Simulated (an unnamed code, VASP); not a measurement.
# One calculation of SrMg, two programs

The input INCAR:

```
SYSTEM = SrMg
  PREC = Accurate
  ENCUT = 520
  EDIFF = 1E-8
  ISMEAR = -1
  SIGMA = 0.05
  LREAL = .False.
  LASPH = .True.
  NELM = 60
  ALGO = Normal
  ISIF = 2
  LWAVE = .False.
  LCHARG = .False.
  GGA = CA
  LEFG = .True.
  NBANDS = 13
```

KPOINTS

```
regular mesh
0
Gamma
  9 9 9
  0 0 0
```

POSCAR

```
SrMg
1.0
    3.2893873947      0.0000000000      0.0000000000
    0.0000000000      3.2893873947      0.0000000000
    0.0000000000      0.0000000000      3.2893873947
Sr Mg
1 1
Direct
    0.5000000000      0.5000000000      0.5000000000
    0.0000000000      0.0000000000      0.0000000000
```

Input for the unnamed code:

```yaml
crystal:
  lattice:
    - [3.2893873947, 0.0, 0.0]
    - [0.0, 3.2893873947, 0.0]
    - [0.0, 0.0, 3.2893873947]
  atoms:
    - { symbol: Sr, position: [0.5, 0.5, 0.5] }
    - { symbol: Mg, position: [0.0, 0.0, 0.0] }
kpoints:
  mp_grid: { grid: [9, 9, 9] }
  band_path:
    path:
      - [0.0, 0.0, 0.0]
      - [0.0, 0.5, 0.0]
      - [0.5, 0.5, 0.0]
      - [0.0, 0.0, 0.0]
      - [0.5, 0.5, 0.5]
      - [0.0, 0.5, 0.0]
      - [0.5, 0.5, 0.5]
      - [0.5, 0.5, 0.0]
    npoints: 6
scf:
  occupations: { method: fermi_dirac, width: 0.05 }
hamiltonian:
  xc: lda
  pseudopotentials: { kind: paw }
output:
  forces: true
  stress: true
  eigenvalues: true
  efg: { contact_densities: true }
  populations: true
  write_density: true
  write_potential: true
  elf: true
  volumetric_format: npy
```

Change from the starting cell: volume scaled by 0.6, PAW files.

Alike in both runs: task electric field gradients; functional LDA; k mesh 9 × 9 × 9; occupations fermi-dirac, width 0.05 eV; no spin polarisation.

|  | VASP | unnamed code |
| --- | --- | --- |
| version | VASP 6.6.1 | unnamed code |
| potentials or method | VASP PAW LDA potentials, release 64 (Sr_sv, Mg) | PAW with the unnamed code's default frozen-core files, scalar-relativistic |
| plane-wave cutoff (eV) | 520 | 420 |
| valence electrons in the cell | 12 | 20 |

The unnamed code gave:

| Quantity | Value |
| --- | --- |
| pressure (GPa) | 43.8 |

Problem. What did VASP give for the same quantities?

Solution. Pressure (GPa): 44.0.

LDA's correlation is that of Perdew and Zunger in VASP and of Perdew and Wang (1992) in the unnamed code. Both programs put the cell under a high pressure, so it lies far from rest at this level. VASP's potentials hold 12 valence electrons a cell and the unnamed code's 20, so a difference there can come from the potentials and not from the codes.

Run times:

|  | unnamed code | VASP |
| --- | --- | --- |
| wall time | 2.4 s | not given |
| run on | 1 thread | 1 core |
| processor | Arm Neoverse V2 | Intel Xeon 8259CL |
| launch command | `dft run input.yaml --threads 1 --pin off --max-ram 2048MiB --backend cpu --events-out ev --progress --plain --runs-dir out` | `mpirun -np 1 vasp_std > vasp.out` |

Each run was timed once on a host shared with other jobs, which can slow it. A run may also have computed things that aren't shown. The unnamed code was a development build.
